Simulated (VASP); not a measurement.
Here is a VASP 6.6.1 calculation.

File INCAR:

```
SYSTEM = MgSe
PREC     = Accurate       ! precision mode
ENCUT    = 520            ! plane-wave cutoff, eV
EDIFF    = 1E-6           ! SCF threshold, eV
ISMEAR   = -1             ! smearing method
SIGMA    = 0.05           ! smearing width, eV
LREAL    = .FALSE.        ! projectors in reciprocal space
LASPH    = .TRUE.         ! aspherical terms in the spheres
NELM     = 120            ! most SCF steps
ALGO     = Normal         ! electronic algorithm
ISIF     = 2              ! what is computed and relaxed
LWAVE    = .FALSE.        ! write WAVECAR
LCHARG   = .FALSE.        ! write CHGCAR
GGA      = PS             ! functional
NBANDS   = 16             ! bands
GGA_COMPAT= .FALSE.
```

File KPOINTS:

```
Automatic mesh
0
G
  3 4 5
  0 0 0
```

The input POSCAR:

```
MgSe
1.0
   -2.6352750000      5.4620330000      2.7626700000
    2.8096720000      0.0670060000      2.8030540000
    2.8321540000      2.8071940000      0.0445240000
Mg Se
2 2
Direct
    1.0405398339      0.9773181510     -0.0787156465
    0.5281000033      0.5279171663     -0.0346186487
    0.2404986067      0.6814526460      0.4444827318
    0.7704170631      0.2468556391      0.4549951905
```

Potentials or basis: VASP PAW PBE potentials, release 64 (Mg, Se).

Command:

```sh
$ cat potpaw_PBE.64/Mg/POTCAR potpaw_PBE.64/Se/POTCAR > POTCAR
$ mpirun -np 1 vasp_std > vasp.out
```

Question: Estimate the largest force.

Answer: 1.109 eV/Å.

Question: What does it give for the pressure?

Answer: -0.3 GPa.

Stress tensor (GPa, compression positive):
```
-1.90 -1.42 -0.57
-1.42  0.01 -0.28
-0.57 -0.28  1.09
```

Caveat: the PAW data sets were made with another functional, which shifts forces and pressure a little.

Cost: the PBEsol single point behind this (4 atoms in its input) took 32 s of wall time on one MPI rank of Intel Xeon Platinum 8375C (Ice Lake). The host was shared with other jobs.
